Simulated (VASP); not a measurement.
# TiSeF2 (P-1) in VASP: relaxation of cell and atoms with PBE

Aim: the relaxation of cell and atoms of TiSeF2 with PBE.

All numbers are computed with VASP 6.6.1; they aren't measurements. Logs are shortened: lines on timing, memory, paths and dates and some standing lists are left out, and cuts for length are marked.

## Step 1: The cell of the first run

The typed cell holds 4 atoms: a = 3.039 Å, b = 4.600 Å, c = 5.371 Å, α = 70.58°, β = 74.81°, γ = 75.73°.

The cell was generated, and may not be a known phase.

## Step 2: Relaxation of cell and atoms, PBE, collinear spin

INCAR reads:

```
ALGO = Normal
EDIFF = 1E-7
EDIFFG = -0.08
ENCUT = 600
GGA = PE
IBRION = 2
ISIF = 3
ISMEAR = 0
ISPIN = 2
LASPH = True
LCHARG = False
LMAXMIX = 4
LORBIT = 11
LREAL = False
LWAVE = False
MAGMOM = 1 0 0 0
NELM = 150
NSW = 36
PREC = Accurate
SIGMA = 0.15
```

KPOINTS reads:

```
k-points
0
Gamma
  5 3 3
```

POSCAR reads:

```
TiSeF2
1.0
    3.0394295100      0.0000000000      0.0000000000
    1.1340415900      4.4575647500      0.0000000000
    1.4072438600      1.4841387500      4.9658972300
Ti Se F
1 1 2
Direct
    0.0000000000      0.0000000000      0.5000000000
    0.0000000000      0.5000000000      0.0000000000
    0.5000000000      0.0000000000      0.5000000000
    0.0000000000      0.0000000000      0.0000000000
```

Potentials or basis: VASP PAW PBE potentials, release 64 (Ti_sv, Se, F).

Started as:

```
$ cat potpaw_PBE.64/Ti_sv/POTCAR potpaw_PBE.64/Se/POTCAR potpaw_PBE.64/F/POTCAR > POTCAR
$ mpirun -np 1 vasp_std > vasp.out
```

OUTCAR:

```text
EDIFF = 1E-7
   EDIFFG = -0.08
   ENCUT = 600
   GGA = PE
   IBRION = 2
   ISIF = 3
   ISMEAR = 0
   ISPIN = 2
   LASPH = True
   LORBIT = 11
   LREAL = False
   NELM = 150
   NSW = 36
   PREC = Accurate

 ion  position               nearest neighbor table
   1  0.000  0.000  0.500-   3 1.52   3 1.52
   2  0.000  0.500  0.000-   4 2.30   4 2.30
   3  0.500  0.000  0.500-   1 1.52   1 1.52
   4  0.000  0.000  0.000-   2 2.30   2 2.30

  LATTYP: Found a triclinic cell.
 ALAT       =     5.4338598734
 B/A-ratio  =     1.8650398088
 C/A-ratio  =     1.2251713846
 COS(alpha) =     0.0012054546
 COS(beta)  =     0.4059800868
 COS(gamma) =     0.8957548961

  Lattice vectors:

 A1 = (   1.6321856500,  -1.4841387500,  -4.9658972300)
 A2 = (   1.3589833800,   1.4892872500,  -9.9317944600)
 A3 = (   4.9448174300,  -4.4575647500,   0.0000000000)

Analysis of symmetry for initial positions (statically):
=====================================================================
 Subroutine PRICEL returns:
 Original cell was already a primitive cell.

 Routine SETGRP: Setting up the symmetry group for a
 triclinic supercell.

 Subroutine GETGRP returns: Found  2 space group operations
 (whereof  2 operations were pure point group operations)
 out of a pool of  2 trial point group operations.

The static configuration has the point symmetry S_2 .

Analysis of symmetry for dynamics (positions and initial velocities):
=====================================================================
 Subroutine PRICEL returns:
 Original cell was already a primitive cell.

 Routine SETGRP: Setting up the symmetry group for a
 triclinic supercell.

 Subroutine GETGRP returns: Found  2 space group operations
 (whereof  2 operations were pure point group operations)
 out of a pool of  2 trial point group operations.

The dynamic configuration has the point symmetry S_2 .

Analysis of structural, dynamic, and magnetic symmetry:
=====================================================================
 Subroutine PRICEL returns:
 Original cell was already a primitive cell.

 Routine SETGRP: Setting up the symmetry group for a
 triclinic supercell.

 Subroutine GETGRP returns: Found  2 space group operations
 (whereof  2 operations were pure point group operations)
 out of a pool of  2 trial point group operations.

[... 154 lines left out ...]

------------------------ aborting loop because EDIFF is reached ----------------------------------------

  FORCE on cell =-STRESS in cart. coord.  units (eV):
  Direction    XX          YY          ZZ          XY          YZ          ZX
  --------------------------------------------------------------------------------------
  -------------------------------------------------------------------------------------
  Total       64.8247479      1.7048266     -7.8090789      0.7083149      1.5841741     -1.3888123
  in kB     1543.7037355     40.5978783   -185.9614522     16.8674519     37.7247194    -33.0724735
  external PRESSURE =     466.1133872 kB  Pullay stress =       0.0000000 kB
[... 27 lines left out ...]
 number of electron      32.0000046 magnetization      -0.0825906

 number of electron      32.0000043 magnetization       0.2379657

 E-fermi :  -0.6205     XC(G=0):  -7.2228

 val. band max:       -0.6239106422   @ k =  -0.2000   0.3333   0.0000
 cond. band min:      -0.6171154679   @ k =   0.2000   0.3333   0.3333
 fundamental gap:      0.0067951743
 Fermi energy:        -0.6204604686

 spin component 1

 k-point     1 :       0.0000    0.0000    0.0000
  band No.  band energies     occupation
      1     -59.2930      1.00000
      2     -35.6263      1.00000
      3     -35.5560      1.00000
      4     -35.3253      1.00000
      5     -22.4849      1.00000
      6     -21.1837      1.00000
[... 1096 lines left out ...]
     20       0.8315      0.00000
     21       1.3215      0.00000

------------------------ aborting loop EDIFF was not reached (unconverged)  ----------------------------

  FORCE on cell =-STRESS in cart. coord.  units (eV):
  Direction    XX          YY          ZZ          XY          YZ          ZX
  --------------------------------------------------------------------------------------
  -------------------------------------------------------------------------------------
  Total      -43.3291318     -4.8774427     -9.6572836     -1.2580962      3.0212783     -2.3033630
  in kB     -626.7916056    -70.5562286   -139.7005673    -18.1993978     43.7052806    -33.3200444
  external PRESSURE =    -279.0161338 kB  Pullay stress =       0.0000000 kB
[... 57 lines left out ...]
  FREE ENERGIE OF THE ION-ELECTRON SYSTEM (eV)
  ---------------------------------------------------
  free  energy   TOTEN  =       -20.5424090616 eV

  energy  without entropy=      -20.5159363734  energy(sigma->0) =      -20.52917272

[... ionic steps 4 to 19 ...]

--------------------------------------- Ionic step       20  -------------------------------------------

 number of electron      32.0000018 magnetization      -0.0001226

------------------------ aborting loop because EDIFF is reached ----------------------------------------
[... 73 lines left out ...]
 number of electron      32.0000021 magnetization      -0.0000040

 number of electron      32.0000021 magnetization       0.0000160

 Free energy of the ion-electron system (eV)
  ---------------------------------------------------
  ext. energy  EPLUGINS =         0.00000000
  ---------------------------------------------------
  free energy    TOTEN  =       -23.75066024 eV

  energy without entropy =      -23.72179858  energy(sigma->0) =      -23.73622941

 E-fermi :   2.6643     XC(G=0):  -9.0249

 val. band max:        2.6466010337   @ k =   0.0000   0.3333   0.3333
 cond. band min:       2.6698321315   @ k =   0.4000   0.0000  -0.0000
 fundamental gap:      0.0232310978
 Fermi energy:         2.6643362917

 spin component 1

 k-point     1 :       0.0000    0.0000    0.0000
  band No.  band energies     occupation
      1     -55.8619      1.00000
      2     -32.2966      1.00000
      3     -32.2308      1.00000
      4     -31.8380      1.00000
      5     -22.6706      1.00000
      6     -22.1920      1.00000
[... 1127 lines left out ...]
  FREE ENERGIE OF THE ION-ELECTRON SYSTEM (eV)
  ---------------------------------------------------
  free  energy   TOTEN  =       -23.7506602363 eV

  energy  without entropy=      -23.7217985819  energy(sigma->0) =      -23.73622941

 reached required accuracy - stopping structural energy minimisation

 total charge

# of ion       s       p       d       tot
------------------------------------------
    1        2.179   6.212   1.771  10.162
    2        1.462   2.373   0.012   3.847
    3        1.767   4.408   0.000   6.175
    4        1.766   4.400   0.000   6.166
--------------------------------------------------
tot          7.174  17.393   1.783  26.350

 magnetization (x)

# of ion       s       p       d       tot
------------------------------------------
    1       -0.000   0.000  -0.000  -0.000
    2       -0.000   0.000  -0.000   0.000
    3       -0.000  -0.000   0.000  -0.000
    4       -0.000   0.000   0.000   0.000
--------------------------------------------------
tot         -0.000   0.000  -0.000   0.000
```

CONTCAR:

```text
TiSeF2
   1.00000000000000
     3.7867973126839134   -0.1371363395833801   -0.5404318071798698
     1.1048346539941345    5.7892229058169642   -0.1693821043683021
     1.0332026422721428    2.1095743913231781    3.1043445711838089
  Ti              Se              F
     1     1     2
Direct
     0.0000000000000000    0.0000000000000000    0.5000000000000000
     0.0000000000000000    0.5000000000000000    0.0000000000000000
     0.5000000000000000    0.0000000000000000    0.5000000000000000
     0.0000000000000000    0.0000000000000000    0.0000000000000000

  0.00000000E+00  0.00000000E+00  0.00000000E+00
  0.00000000E+00  0.00000000E+00  0.00000000E+00
  0.00000000E+00  0.00000000E+00  0.00000000E+00
  0.00000000E+00  0.00000000E+00  0.00000000E+00
```

Run time: 36 min. Hardware: 1 thread of Oxide Virtual Turin-like, shared host; peak memory 0.26 GiB.

What came out:

| Item | Value |
| --- | --- |
| Free energy | -23.7507 eV |
| Relaxed volume | 17.97 Å³/atom |
| Relaxed cell | a = 3.828 Å, b = 5.896 Å, c = 3.893 Å, α = 56.02°, β = 82.50°, γ = 81.13° |
| Space group after relaxing (to 0.1 Å) | P-1 (No. 2) |
| Energy gained by relaxing | 2376.3 meV/atom |
| Ionic steps | 22 |
| Pressure after relaxing | 0.0 GPa |
| Band gap on the k mesh | zero (filled and empty bands overlap) |
| Net moment | 0.00 μB per cell |
| Valence electrons inside the program's atomic spheres | Ti 10.16; Se 3.85; F 6.17 |

Step by step:
| step | energy change (eV) | largest force (eV/Å) | pressure (GPa) | volume (Å³) |
| --- | --- | --- | --- | --- |
| 1 | 0.0000 | 0.0000 | 46.61 | 67.28 |
| 2 | 0.2759 | 0.0000 | -27.90 | 110.76 |
| 3 | -6.2969 | 0.0000 | -10.41 | 87.54 |
| 4 | -6.4346 | 0.0000 | -8.47 | 85.61 |
| 5 | -6.4902 | 0.0000 | -5.53 | 83.11 |
| 6 | -6.4916 | 0.0000 | -5.92 | 83.42 |
| 7 | -7.2413 | 0.0000 | -2.94 | 76.41 |
| 8 | -7.5769 | 0.0000 | 2.55 | 71.09 |
| 9 | -7.5902 | 0.0000 | 5.86 | 69.01 |
| 10 | -8.0858 | 0.0000 | 5.76 | 68.75 |
| 11 | -8.5448 | 0.0000 | 15.15 | 64.32 |
| 12 | -8.7469 | 0.0000 | 11.36 | 65.93 |
| 13 | -9.1748 | 0.0000 | 2.18 | 69.83 |
| 14 | -9.1930 | 0.0000 | -0.85 | 71.35 |
| 15 | -9.1960 | 0.0000 | -0.13 | 70.98 |
| 16 | -9.3445 | 0.0000 | 0.26 | 71.11 |
| 17 | -9.4494 | 0.0000 | 1.12 | 71.20 |
| 18 | -9.4510 | 0.0000 | 1.30 | 71.20 |
| 19 | -9.4913 | 0.0000 | -0.14 | 72.01 |
| 20 | -9.5009 | 0.0000 | -1.29 | 72.65 |
| 21 | -9.5009 | 0.0000 | -1.23 | 72.62 |
| 22 | -9.5052 | 0.0000 | 0.01 | 71.88 |

Final structure:
```xyz
4
Lattice="3.7868 -0.1371 -0.5404 1.1048 5.7892 -0.1694 1.0332 2.1096 3.1043" Properties=species:S:1:pos:R:3 pbc="T T T"
Ti    0.5166    1.0548    1.5522
Se    0.5524    2.8946   -0.0847
F     2.4100    0.9862    1.2820
F     0.0000    0.0000    0.0000
```

Caveat: the k points lie up to 0.55 Å⁻¹ apart in the final cell; a cell axis changed by over 15 % at a fixed basis, so the end point is rough.

The gap in the log of VASP goes by the Fermi energy; the results here count the filled bands.